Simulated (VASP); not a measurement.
**H7C2Cl: single point with PBE+D3(BJ)**

The system is H7C2Cl.

```xyz
30
Lattice="8.4554 0.0000 0.0000 0.0000 8.4554 0.0000 0.0000 0.0000 8.4554" Properties=species:S:1:pos:R:3 pbc="T T T"
C     7.2077    0.4150    3.4284
C     4.4735    0.5426    4.8601
C     4.7595    5.6338    0.5851
C     7.8713    3.6650    3.0565
C     1.4627    8.5600    6.6136
C     7.9785    3.4303    7.8273
Cl    7.9763   -0.2875    1.6504
Cl    5.4665    0.3929    6.5776
Cl    3.7279    6.0822    2.1586
H     6.6159   -0.5037    3.5118
H     8.1274    0.4511    4.0262
H     6.6174    1.3148    3.4288
H     4.5484    1.5771    4.5745
H     4.7443   -0.2479    3.9692
H     3.4853    0.3036    5.2104
H     4.2673    4.7965    0.0632
H     4.8582    6.5550   -0.1520
H     5.5622    5.2035    1.2310
H     7.7754    4.7273    3.3350
H     6.8850    3.3354    2.8646
H     8.3195    3.1843    3.9587
H     8.4094    3.7056    2.1446
H     0.6712    8.7519    5.8260
H     2.1835    7.7039    6.3571
H     0.8591    8.3239    7.5414
H     2.0567    9.4989    6.6687
H     7.3253    4.2776    8.1640
H     7.7516    2.4977    8.4200
H     9.1723    3.7066    7.9393
H     7.7379    3.2500    6.7534
```

- Program: VASP 6.6.1
- Task: single point
- Functional: PBE
- Dispersion: D3(BJ)
- Potentials or basis: VASP PAW PBE potentials, release 64 (C, Cl, H)
- Cutoff: 520 eV
- k mesh: 1 × 1 × 1
- Occupations: fermi-dirac, width 0.05 eV
- Spin: no spin polarisation

| Quantity | Value |
| --- | --- |
| Largest force | 4.402 eV/Å |
| Dispersion energy per atom | -0.028 eV |

Forces on the atoms (eV/Å):
```
C   -0.685  0.717  2.744
C   -1.116 -2.102 -3.650
C    1.511 -0.019 -2.968
C    0.418  1.320  1.244
C   -0.325  0.095 -0.281
C    1.610 -0.051  0.491
Cl   1.588 -1.495 -3.823
Cl   1.640 -0.308  2.399
Cl  -2.349  0.965  2.752
H    0.144  0.400  0.610
H   -0.295  0.104 -0.007
H   -0.263  0.473  0.208
H    0.194  0.505 -0.368
H   -0.696  1.885  1.919
H   -0.462 -0.074 -0.109
H   -0.061  0.000  0.056
H    0.629 -1.562  1.566
H    0.184  0.712 -1.335
H   -0.002 -0.023  0.202
H   -1.212 -0.729 -0.102
H   -0.091 -0.026 -0.922
H    0.993 -0.600 -0.771
H    0.926 -0.553  0.332
H   -1.248  0.784  0.189
H    0.914  0.193 -0.443
H   -0.399 -0.305  0.327
H    0.460 -0.451 -0.155
H    0.157  0.628 -0.437
H   -2.343 -0.577 -0.198
H    0.180  0.094  0.528
```

Levels at points of the mesh, in eV from the Fermi level:
```csv
k point,band 35,band 36,band 37,band 38,band 39,band 40
"(0.00, 0.00, 0.00)",-0.64,-0.33,-0.26,0.03,0.08,0.34
```

Wall time 64 s on 1 thread of Intel Xeon 8481C (shared host), peak memory 0.56 GiB.

Caveat: the k points lie up to 0.74 Å⁻¹ apart, too coarse for converged energies and pressures of a metal; the cell carries a net charge on a neutralising background, which shifts energy and pressure; the cell is charged against a uniform background, so pressure and absolute levels hang on convention; an odd number of electrons without spin polarisation forces a metal; a magnetic or distorted state may lie lower.
